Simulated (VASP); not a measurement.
A run of VASP 6.6.1 is set up as follows.

POSCAR

```
Sb
1.0
    0.0000000000      2.3712425216      2.3712425216
    2.3712425216      0.0000000000      2.3712425216
    2.3712425216      2.3712425216      0.0000000000
Sb
1
Direct
    0.0000000000      0.0000000000      0.0000000000
```

File INCAR.step1:

```
ALGO = Normal ; EDIFF = 1E-5
ENCUT = 550 ; GGA = PE
GGA_COMPAT = F ; ISMEAR = 0
LASPH = T ; LCHARG = F
LREAL = F ; LWAVE = T
NBANDS = 8 ; NELM = 120
PREC = Accurate ; SIGMA = 0.15
```

The input INCAR.step2:

```
ALGO = Normal ; EDIFF = 1E-6
ENCUT = 550 ; GGA_COMPAT = F
ISIF = 2 ; ISMEAR = 0
ISTART = 1 ; LASPH = T
LCHARG = T ; LELF = T
LMIXTAU = T ; LREAL = F
LVHAR = T ; LWAVE = F
METAGGA = R2SCAN ; NBANDS = 8
NELM = 120 ; PREC = Accurate
SIGMA = 0.15
```

Contents of KPOINTS:

```
k-points
0
Gamma
  18 18 18
```

Potentials or basis: VASP PAW PBE potentials, release 64 (Sb).

Run with:

```bash
$ cat potpaw_PBE.64/Sb/POTCAR > POTCAR
$ cp INCAR.step1 INCAR
$ mpirun -np 1 vasp_std > vasp.out
$ cp INCAR.step2 INCAR
$ mpirun -np 1 vasp_std > vasp.out
```

Problem. What does it give for the band gap on the k mesh?

Solution. Zero (an odd number of electrons rules out a gap without spin polarisation).

Problem. What does it give for the pressure?

Solution. 1.1 GPa.

Caveat: the PAW data sets were made with another functional, which shifts forces and pressure a little; spin-orbit coupling is left out, which moves the levels of the heavy elements; an odd number of electrons without spin polarisation forces a metal; a magnetic or distorted state may lie lower.

The r2SCAN single point behind this took 2.9 min of wall time on one MPI rank of Intel Xeon (Emerald Rapids). The host was shared, so the time is rough.
